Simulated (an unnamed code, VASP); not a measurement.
# KBr in VASP and in the unnamed code

```
K Br
1.0
     0.00000    3.29250    3.29250
     3.29250    0.00000    3.29250
     3.29250    3.29250    0.00000
K Br
1 1
Direct
  0.99431 0.99431 0.00569
  0.50000 0.50000 0.50000
```

Change from the starting cell: all K atoms moved +0.037 Å, as atom 1 towards its neighbour atom 2 (Br) at 3.292 Å.

Alike in both runs: task single point; functional r2SCAN; k mesh 6 × 6 × 6; occupations gaussian, width 0.05 eV; no spin polarisation.

|  | VASP | unnamed code |
| --- | --- | --- |
| version | VASP 6.6.1 | unnamed code |
| potentials or method | VASP PAW PBE potentials, release 64 (K_sv, Br) | scalar-relativistic, plane waves, PAW |
| plane-wave cutoff (eV) | 520 | 500 |
| valence electrons in the cell | 16 | 16 |

```tsv
	VASP	unnamed code	unnamed code less VASP
gap on the k mesh at the Fermi level (eV)	5.10	5.10	-0.002
least direct gap on the mesh (eV)	5.10	5.10	-0.002
pressure (GPa)	0.2	0.2	0.00
rms of the force components (eV/Å)	0.030	0.030	-0.0004
```

VASP's potentials were made for PBE, not for r2SCAN. Atom by atom the forces differ by 0.000 eV/Å (rms over components).

Run times:

|  | VASP | unnamed code |
| --- | --- | --- |
| wall time | not given | 7 s |
| run on | 1 core | 1 thread |
| processor | Intel Xeon Platinum 8375C (Ice Lake) | Arm Neoverse V1 |
| launch command | `mpirun -np 1 vasp_std > vasp.out` | `dft run input.yaml --threads 1 --pin off --max-ram 2560MiB --backend cpu --events-out ev --progress --plain --runs-dir out` |

Each time is that of a single run on a host shared with other jobs, which can slow it. A time includes anything else that the run computed. The unnamed code was a development build.
